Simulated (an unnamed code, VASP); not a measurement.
## CsRb in VASP and in the unnamed code

```xyz
2
Lattice="3.0379 -4.2532 0.0000 3.0379 4.2532 0.0000 0.0000 0.0000 8.1382" Properties=species:S:1:pos:R:3 pbc="T T T"
Cs    0.0000    0.0000    0.0000
Rb    3.0379    0.0000    4.0691
```

Change from the starting cell: strain +0.000 along x and y, -0.030 along z, atoms carried along.

Alike in both runs: task single point; functional LDA; k mesh 10 × 10 × 6; occupations gaussian, width 0.15 eV; no spin polarisation.

|  | VASP | unnamed code |
| --- | --- | --- |
| version | VASP 6.6.1 | unnamed code |
| potentials or method | VASP PAW LDA potentials, release 64 (Cs_sv, Rb_sv) | scalar-relativistic, plane waves, PAW |
| plane-wave cutoff (eV) | 520 | 420 |
| valence electrons in the cell | 18 | 18 |

```tsv
	VASP	unnamed code	unnamed code less VASP
gap on the k mesh at the Fermi level (eV)	none	none	-
pressure (GPa)	-0.4	-0.4	+0.01
```

LDA's correlation is that of Perdew and Zunger in VASP and of Perdew and Wang (1992) in the unnamed code. A gap of «none» marks a metal or a gap that the smearing closes.

Spin-orbit coupling is off throughout.

Cost of the runs:

- unnamed code: 11 s of wall time on 1 thread (processor not recorded), started by `dft run input.yaml --threads 1 --pin off --max-ram 1228MiB --backend cpu --events-out ev --progress --plain --runs-dir out`.

Each run was timed once on a host shared with other jobs, which can slow it. A run may also have computed things that aren't shown. The unnamed code was a development build. These times show the scale of the cost.
